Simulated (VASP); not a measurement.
Write the native input for VASP 6.6.1 that does the following.

```
Task                    : single point
Functional              : LDA
Potentials or basis     : VASP PAW LDA potentials, release 64 (Hg, Pb_d)
Cutoff                  : 520 eV
k mesh                  : 6 × 5 × 4, shifted
Occupations             : fermi-dirac, width 0.0224 eV
Spin                    : collinear spin, zero start
Starting moments        : [0.0, 0.0] μB
Dipole correction       : no
k mesh for the DOS      : 9 × 8 × 6
Occupations for the DOS : tetrahedron
Further INCAR settings  : ALGO = Normal; EDIFF = 1e-07; NBANDS = 24
```

The system is HgPb.

```
Hg Pb
1.0
     1.82677    3.10655    0.04734
    -2.00770    3.21101    0.11808
    -0.02587   -1.98952    4.54348
Hg Pb
1 1
Cartesian
  -1.8636 1.2332 4.5213
  0.0118 2.3246 2.2872
```

These files were run (other wordings do the same):

POSCAR

```
HgPb
1.0
    1.8267700000      3.1065490000      0.0473350000
   -2.0076970000      3.2110070000      0.1180830000
   -0.0258710000     -1.9895160000      4.5434770000
Hg Pb
1 1
Direct
    0.0369440000      0.9493560000      0.9700540000
    0.5521090000      0.4902530000      0.4849180000
```

INCAR.step1

```
SYSTEM = HgPb
PREC = Accurate
ENCUT = 520
EDIFF = 1E-7
ISMEAR = -1
SIGMA = 0.0224
LREAL = .FALSE.
LASPH = .TRUE.
NELM = 150
ALGO = Normal
ISIF = 2
LWAVE = .FALSE.
LCHARG = .TRUE.
ISPIN = 2
MAGMOM = 0 0
NBANDS = 24
```

KPOINTS.step1

```
Automatic mesh
0
Gamma
  6 5 4
  0 0.5 0.5
```

INCAR.step2

```
SYSTEM = HgPb
PREC = Accurate
ENCUT = 520
EDIFF = 1E-7
ISMEAR = -5
SIGMA = 0.0224
LREAL = .FALSE.
LASPH = .TRUE.
NELM = 150
ALGO = Normal
ISIF = 2
LWAVE = .FALSE.
LCHARG = .FALSE.
ISPIN = 2
MAGMOM = 0 0
LORBIT = 11
NBANDS = 24
NEDOS = 1001
ICHARG = 11
```

KPOINTS.step2

```
Automatic mesh
0
G
  9 8 6
  0 0 0
```

Potentials or basis: VASP PAW LDA potentials, release 64 (Hg, Pb_d).

Launch:

```console
$ cat potpaw_LDA.64/Hg/POTCAR potpaw_LDA.64/Pb_d/POTCAR > POTCAR
$ cp INCAR.step1 INCAR
$ cp KPOINTS.step1 KPOINTS
$ mpirun -np 1 vasp_std > vasp.out
$ cp INCAR.step2 INCAR
$ cp KPOINTS.step2 KPOINTS
$ mpirun -np 1 vasp_std > vasp.out
```

Results of the run:

```
Net moment                                            : 0.00 μB per cell
Valence electrons inside the program's atomic spheres : Hg 10.47; Pb 11.95
```

Caveat: the k points lie up to 0.38 Å⁻¹ apart.

It took 3.4 min on 1 thread of AMD EPYC 9R45 96-Core Processor (Zen 5), on a shared host, peak memory 0.46 GiB.
